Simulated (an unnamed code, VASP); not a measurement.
## One calculation of Rb, two programs

File INCAR:

```
ALGO = Normal ; EDIFF = 1E-6
ENCUT = 520 ; GGA = CA
ISIF = 2 ; ISMEAR = -1
LASPH = True ; LCHARG = False
LREAL = False ; LWAVE = False
NBANDS = 26 ; NELM = 100
PREC = Accurate ; SIGMA = 0.1
```

KPOINTS

```
k-points
0
Gamma
  9 9 3
```

Contents of POSCAR:

```
Rb
1.0
    4.7798501502      0.0000000000      0.0000000000
   -2.3899250751      4.1394716563      0.0000000000
    0.0000000000      0.0000000000     15.7852361814
Rb
4
Direct
    1.0000000000      0.0000000000      1.0000000000
    1.0000000000      0.0000000000      0.5000000000
    0.3333333333      0.6666666667      0.2500000000
    0.6666666667      0.3333333333      0.7500000000
```

Input for the unnamed code:

```yaml
crystal:
  lattice:
    - [4.7798501502, 0.0, 0.0]
    - [-2.3899250751, 4.1394716563, 0.0]
    - [0.0, 0.0, 15.7852361814]
  atoms:
    - { symbol: Rb, position: [1.0, 0.0, 1.0] }
    - { symbol: Rb, position: [1.0, 0.0, 0.5] }
    - { symbol: Rb, position: [0.3333333333, 0.6666666667, 0.25] }
    - { symbol: Rb, position: [0.6666666667, 0.3333333333, 0.75] }
hamiltonian:
  xc: lda
  pseudopotentials:
    kind: paw
    paw:
      Rb: "pseudopotentials/Rb.paw"
basis:
  ecutwfc: 420
  fft_grid_basis: typed
kpoints:
  mp_grid: { grid: [9, 9, 3], shift: [0, 0, 0] }
magnetization:
  spin_polarized: false
scf:
  occupations: { method: fermi_dirac, width: 0.1 }
  lower_state_search: "off"
output:
  stress: true
```

Alike in both runs: task single point; functional LDA; k mesh 9 × 9 × 3; occupations fermi-dirac, width 0.1 eV; no spin polarisation.

|  | VASP | unnamed code |
| --- | --- | --- |
| version | VASP 6.6.1 | unnamed code |
| potentials or method | VASP PAW LDA potentials, release 64 (Rb_sv) | plane waves (420 eV) with PAW, scalar-relativistic |
| plane-wave cutoff (eV) | 520 | 420 |
| valence electrons in the cell | 36 | 36 |

|  | VASP | unnamed code | unnamed code less VASP |
| --- | --- | --- | --- |
| pressure (GPa) | 0.0 | 0.0 | 0.00 |

The unnamed code warns that its potentials were made for another functional, while VASP's fit it. LDA's correlation is that of Perdew and Zunger in VASP and of Perdew and Wang (1992) in the unnamed code.

Run times:

- unnamed code: 4.8 s of wall time on 2 threads of an Intel Xeon Platinum 8488C (Sapphire Rapids).

Each run was timed once on a host shared with other jobs, which can slow it. A time includes anything else that the run computed. The unnamed code was a development build.
